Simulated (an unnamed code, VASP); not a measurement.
**One calculation of I, two programs**

File INCAR:

```
ALGO = Normal
EDIFF = 1E-6
ENCUT = 520
GGA = PE
ISIF = 2
ISMEAR = 1
LASPH = True
LCHARG = False
LREAL = False
LWAVE = False
NBANDS = 22
NELM = 100
PREC = Accurate
SIGMA = 0.3
```

The input KPOINTS:

```
k-points
0
Gamma
  8 8 4
```

POSCAR

```
I
1.0
    4.4691335775     -2.3015586197      0.0000000000
    4.4691335775      2.3015586197      0.0000000000
    0.0000000000      0.0000000000      9.8759877929
I
4
Direct
    0.8427352896      0.1572647104      0.1220149726
    0.6572647104      0.3427352896      0.6220149726
    0.1572647104      0.8427352896      0.8779850274
    0.3427352896      0.6572647104      0.3779850274
```

Input for the unnamed code:

```yaml
crystal:
  lattice:
    - [4.4691335775, -2.3015586197, 0.0]
    - [4.4691335775, 2.3015586197, 0.0]
    - [0.0, 0.0, 9.8759877929]
  atoms:
    - { symbol: I, position: [0.8427352896, 0.1572647104, 0.1220149726] }
    - { symbol: I, position: [0.6572647104, 0.3427352896, 0.6220149726] }
    - { symbol: I, position: [0.1572647104, 0.8427352896, 0.8779850274] }
    - { symbol: I, position: [0.3427352896, 0.6572647104, 0.3779850274] }
hamiltonian:
  xc: pbe
  pseudopotentials:
    kind: paw
    paw:
      I: "pseudopotentials/I.paw"
basis:
  ecutwfc: 420
  fft_grid_basis: typed
kpoints:
  mp_grid: { grid: [8, 8, 4], shift: [0, 0, 0] }
magnetization:
  spin_polarized: false
scf:
  occupations: { method: cold, width: 0.3 }
  lower_state_search: "off"
output:
  stress: true
  write_density: true
  write_potential: true
  elf: true
  volumetric_format: npy
```

Alike in both runs: task single point; functional PBE; k mesh 8 × 8 × 4; no spin polarisation.

|  | VASP | unnamed code |
| --- | --- | --- |
| version | VASP 6.6.1 | unnamed code |
| potentials or method | VASP PAW PBE potentials, release 64 (I) | plane waves (420 eV) with PAW, scalar-relativistic |
| plane-wave cutoff (eV) | 520 | 420 |
| occupations | methfessel-paxton of order 1, width 0.3 eV | cold, width 0.3 eV |
| valence electrons in the cell | 28 | 68 |

|  | VASP | unnamed code | unnamed code less VASP |
| --- | --- | --- | --- |
| gap on the k mesh at the Fermi level (eV) | 1.00 | 0.99 | -0.007 |
| pressure (GPa) | -0.1 | 0.0 | +0.06 |
| traceless stress, the component that is largest in VASP (GPa) | -0.13 | -0.06 | +0.067 |

VASP's potentials hold 28 valence electrons a cell and the unnamed code's 68, so a difference there can come from the potentials and not from the codes.

Spin-orbit coupling is off throughout.

Cost of the runs:

|  | unnamed code | VASP |
| --- | --- | --- |
| wall time | 67 s | not given |
| run on | 1 thread | 1 core |
| processor | Intel Xeon Platinum 8259CL (Skylake/Cascade Lake) | AMD EPYC 9R45 (Zen 5) |
| launch command | `dft run input.yaml --threads 1 --pin off --max-ram 3584MiB --backend cpu --events-out ev --progress --plain --runs-dir out` | `mpirun -np 1 vasp_std > vasp.out` |

Each run was timed once on a host shared with other jobs, which can slow it. A time includes anything else that the run computed. The unnamed code was a development build.
